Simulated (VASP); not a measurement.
A run of VASP 6.6.1 is set up as follows.

The input INCAR:

```
ALGO = Normal ; EDIFF = 1E-6
ENCUT = 520 ; GGA = PE
GGA_COMPAT = F ; ISIF = 2
ISMEAR = -1 ; ISPIN = 2
LASPH = T ; LCHARG = F
LMAXMIX = 4 ; LORBIT = 11
LREAL = F ; LWAVE = F
MAGMOM = 0 0.05 0.01 0 0.04 0 0 0.01 0.01 0 0 0.02 0.01 0 0.01 0.01 0 0 0.01 0.01 0 0.01 0 ; NBANDS = 102
NELM = 200 ; NUPDOWN = 1.0
PREC = Accurate ; SIGMA = 0.01
```

The input KPOINTS:

```
k-points
0
Gamma
  1 1 1
```

The input POSCAR:

```
Hf7AlO15
1.0
   -0.8929106200      5.2124939800      5.2775973300
    4.2687115500      0.0000000000      5.2725637200
    5.1616221700      5.2124939800     -0.0050336100
Hf Al O
7 1 15
Direct
    0.4541036675      0.2709337444     -0.0060601647
    0.9441646925      0.7719329479      0.5106829516
    0.0119395838      0.7767011561      0.9509646166
    0.5157932625      0.2691273463      0.4461068078
    0.0777140400      0.2183591215      0.4852076279
    0.5559603718      0.7355678163      0.9826838624
    0.9936878461      0.2216985787      0.0538643246
    0.4300070007      0.7121812744      0.5501325365
    0.1324356435      0.8333611981      0.6106843704
    0.6261948718      0.3410472326      0.1129426964
    0.1261025483      0.4159393911      0.1316527298
    0.6354007026      0.9274232082      0.6427219163
    0.3763373315      0.6726178155      0.8614067181
    0.8773585891      0.1689182881      0.3832477480
    0.3969040849      0.0480703280      0.4009063440
    0.8936862094      0.5765143007      0.8732664895
    0.3032816037      0.0340338951      0.0425691397
    0.0353512404      0.1297232072      0.8002997057
    0.5307159678      0.6261818489      0.3078841183
    0.1916836006      0.4611257995      0.4605878006
    0.7027351373      0.9699998913      0.9561504632
    0.4543388740      0.3883625922      0.6886228818
    0.9528076736      0.8753764349      0.2027673533
```

Potentials or basis: VASP PAW PBE potentials, release 64 (Hf_pv, Al, O).

Run with:

```bash
$ cat potpaw_PBE.64/Hf_pv/POTCAR potpaw_PBE.64/Al/POTCAR potpaw_PBE.64/O/POTCAR > POTCAR
$ mpirun -np 1 vasp_gam > vasp.out
```

(1) What does it give for the largest force?

(2) Estimate the pressure.

Answers

(1) 0.153 eV/Å.

(2) -5.1 GPa.

Caveat: the k points lie up to 1.11 Å⁻¹ apart, too coarse for converged energies, forces and pressures; the total moment is fixed, so each spin has its own Fermi level and the state may be an excited one.

The PBE single point behind this (23 atoms in its input) took 3.6 min of wall time on one MPI rank of Intel Xeon 8481C. The host was shared, so the time is rough.
